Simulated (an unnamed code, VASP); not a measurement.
**Two plane-wave programs on Ta**

The input INCAR:

```
SYSTEM = Ta
PREC = Accurate
ENCUT = 520
EDIFF = 1E-6
ISMEAR = 1
SIGMA = 0.3
LREAL = .False.
LASPH = .True.
NELM = 60
ALGO = Normal
ISIF = 2
LWAVE = .False.
LCHARG = .False.
NBANDS = 12
```

The input KPOINTS:

```
Automatic mesh
0
Gamma
  14 14 14
  0 0 0
```

The input POSCAR:

```
Ta
1.0
   -1.6276710318      1.6276710318      1.6276710318
    1.6276710318     -1.6276710318      1.6276710318
    1.6276710318      1.6276710318     -1.6276710318
Ta
1
Direct
    0.0000000000      0.0000000000      0.0000000000
```

Input for the unnamed code:

```yaml
crystal:
  lattice:
    - [-1.6276710318, 1.6276710318, 1.6276710318]
    - [1.6276710318, -1.6276710318, 1.6276710318]
    - [1.6276710318, 1.6276710318, -1.6276710318]
  atoms:
    - { symbol: Ta, position: [0.0, 0.0, 0.0] }
hamiltonian:
  xc: lda
  pseudopotentials:
    kind: paw
    paw:
      Ta: "pseudopotentials/Ta.paw"
basis:
  ecutwfc: 420
  fft_grid_basis: typed
kpoints:
  mp_grid: { grid: [14, 14, 14], shift: [0, 0, 0] }
magnetization:
  spin_polarized: false
scf:
  occupations: { method: cold, width: 0.3 }
  lower_state_search: "off"
output:
  stress: true
  write_density: true
  write_potential: true
  elf: true
  volumetric_format: npy
```

Alike in both runs: task single point; functional LDA; k mesh 14 × 14 × 14; no spin polarisation.

|  | VASP | unnamed code |
| --- | --- | --- |
| version | VASP 6.6.1 | unnamed code |
| potentials or method | VASP PAW LDA potentials, release 64 (Ta_pv), cutoff 520 eV | plane waves (420 eV) with PAW, scalar-relativistic |
| occupations | methfessel-paxton of order 1, width 0.3 eV | cold, width 0.3 eV |
| valence electrons in the cell | 11 | 13 |

VASP gave:

- pressure (GPa): 0.8

Question: Estimate the unnamed code's values.

Answer: Pressure (GPa): -0.2.

LDA's correlation is that of Perdew and Zunger in VASP and of Perdew and Wang (1992) in the unnamed code. VASP's potentials hold 11 valence electrons a cell and the unnamed code's 13, so a difference there can come from the potentials and not from the codes.

Neither program's run includes spin-orbit coupling.

Time and hardware:

|  | unnamed code | VASP |
| --- | --- | --- |
| wall time | 1.1 s | not given |
| run on | 2 threads | 1 core |
| processor | Arm Neoverse V1 | Intel Xeon 6975P-C |
| launch command | `dft run input.yaml --threads 2 --pin off --max-ram 5120MiB --backend cpu --events-out ev --progress --plain --runs-dir out` | `mpirun -np 1 vasp_std > vasp.out` |

Each time is that of a single run on a shared host, so it is rough. A run may also have computed things that aren't shown. The unnamed code was a development build.
